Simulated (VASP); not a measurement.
Wanted: the native input for a VASP 6.6.1 run.

- Task: single point
- Functional: PBE
- Dispersion: D3(BJ)
- Potentials or basis: VASP PAW PBE potentials, release 64 (Mo_sv, N)
- Cutoff: 520 eV
- k mesh: 18 × 18 × 1
- Occupations: gaussian, width 0.1 eV
- Spin: no spin polarisation
- Dipole correction: yes
- Further INCAR settings: ALGO = Normal; EDIFF = 1e-06; NBANDS = 24; NELMDL = -8

The structure of Mo2N lies in POSCAR:

```
Mo2N
1.0
    2.7720000000      0.0000000000      0.0000000000
   -1.3860000000      2.4006224193      0.0000000000
    0.0000000000      0.0000000000     30.0000000000
Mo N
2 1
Direct
    0.3333333333      0.6666666667      0.5470166667
    0.6666666667      0.3333333333      0.4529833333
    0.0000000000      0.0000000000      0.5000000000
```

The input as run:

INCAR

```
SYSTEM = Mo2N
PREC = Accurate ; ENCUT = 520
EDIFF = 1E-6 ; ISMEAR = 0
SIGMA = 0.1 ; LREAL = .False.
LASPH = .True. ; NELM = 120
ALGO = Normal ; ISIF = 2
LWAVE = .False. ; LCHARG = .False.
LDIPOL = .True. ; IDIPOL = 3
DIPOL = 0.5 0.5 0.500 ; GGA = PE
IVDW = 12 ; NBANDS = 24
GGA_COMPAT = .False. ; NELMDL = -8
```

KPOINTS

```
regular mesh
0
Gamma
  18 18 1
  0 0 0
```

Potentials or basis: VASP PAW PBE potentials, release 64 (Mo_sv, N).

Launch:

```bash
$ cat potpaw_PBE.64/Mo_sv/POTCAR potpaw_PBE.64/N/POTCAR > POTCAR
$ mpirun -np 1 vasp_std > vasp.out
```

It gave:

- Largest force: 0.039 eV/Å
- Band gap on the k mesh: zero (an odd number of electrons rules out a gap without spin polarisation)
- Dispersion energy per atom: -0.341 eV

It took 2.5 min on 1 thread of Intel(R) Xeon(R) 6975P-C (Granite Rapids) (shared host), peak memory 0.44 GiB.
